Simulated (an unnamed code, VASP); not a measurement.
# One calculation of Rb3H, two programs

```
CELL_PARAMETERS angstrom
6.14962 0.00000 0.00000
0.00000 6.14962 0.00000
0.00000 0.00000 6.14962
ATOMIC_POSITIONS crystal
Rb 0.00000 0.50000 0.50000
Rb 0.50000 0.00000 0.50000
Rb 0.50000 0.50000 0.00000
H 0.00000 0.00000 0.00000
```

Alike in both runs: task relaxation of cell and atoms; functional PBE; k mesh 8 × 8 × 8; occupations gaussian, width 0.1 eV; no spin polarisation.

|  | VASP | unnamed code |
| --- | --- | --- |
| version | VASP 6.6.1 | unnamed code |
| potentials or method | VASP PAW PBE potentials, release 64 (Rb_sv, H) | scalar-relativistic, plane waves, PAW |
| plane-wave cutoff (eV) | 600 | 420 |
| valence electrons in the cell | 28 | 28 |

```tsv
	VASP	unnamed code	unnamed code less VASP
gap on the k mesh at the Fermi level, each at its own relaxed structure (eV)	none	none	-
relaxed volume (Å³/atom)	59.92	60.29	+0.372
relaxed length of the cell vector where the two differ most in proportion (Å)	6.212	6.224	+0.0128
```

A gap of «none» marks a metal or a gap that the smearing closes.

Time and hardware:

- unnamed code: 30 s of wall time on 1 thread of an Intel Xeon Platinum 8488C (Sapphire Rapids), started by `dft run input.yaml --threads 1 --pin off --max-ram 2560MiB --backend cpu --events-out ev --progress --plain --runs-dir out`.

Each time is that of a single run on a host shared with other jobs, which can slow it. The unnamed code's time covers its whole relaxation, of 4 steps. The unnamed code was a development build.
